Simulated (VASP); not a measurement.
Runs of VASP 6.6.1 on ZnO2. The structure is that of space group R-3 (No. 148), or close to it. The cells are those of the table. 

| cell | gap on the mesh (eV) | pressure (GPa) | largest force (eV/Å) |
| --- | --- | --- | --- |
| a = 4.785 Å, angles 84.2°, 12 atoms | (a) | 15.4 | 2.13 |
| a = 4.982 Å, angles 82.7°, 12 atoms | none | -4.8 | 1.03 |
| a = 4.768 Å, angles 87.2°, 12 atoms | 1.41 | 14.6 | 1.40 |
| a = 5.033 Å, angles 82.7°, 12 atoms | none | (b) | 0.92 |
| a = 4.874 Å, angles 87.2°, 12 atoms | (c) | 1.2 | 1.18 |
| a = 4.784 Å, angles 95.3°, 12 atoms | 1.46 | 15.6 | 6.62 |
| a = 4.892 Å, angles 84.2°, 12 atoms | 0.13 | 1.9 | 1.76 |
| a = 5.008 Å, angles 82.7°, 12 atoms | none | -6.9 | 0.96 |

Alike in all rows: task single point; level PBEsol; potentials or basis VASP PAW PBE potentials, release 64 (Zn, O); no spin polarisation; k mesh 6 × 6 × 6; cutoff (eV) 600; smearing gaussian 0.05 eV.

Problem. Estimate the missing entries.

Solution. (a) 0.20; (b) -8.8; (c) 1.27.

Caveats: the PAW data sets were made with another functional, which shifts forces and pressure a little; the cell stands under pressure (at least some runs); the cell stands under tension (at least some runs); semilocal functionals underestimate gaps, and a narrow one can read as zero (at least some runs).

A k mesh can miss the band edges.

A gap of «none» marks levels without a gap at the run's occupations.

Cost: 8 timed runs behind this (PBEsol single point; inputs of 12 atoms) took 3.8 to 9.5 min of wall time each (median 6.2 min), on one MPI rank of virtual AMD Turin. Launch command: `mpirun -np 1 vasp_std > vasp.out`. The hosts were shared, so the times are rough.
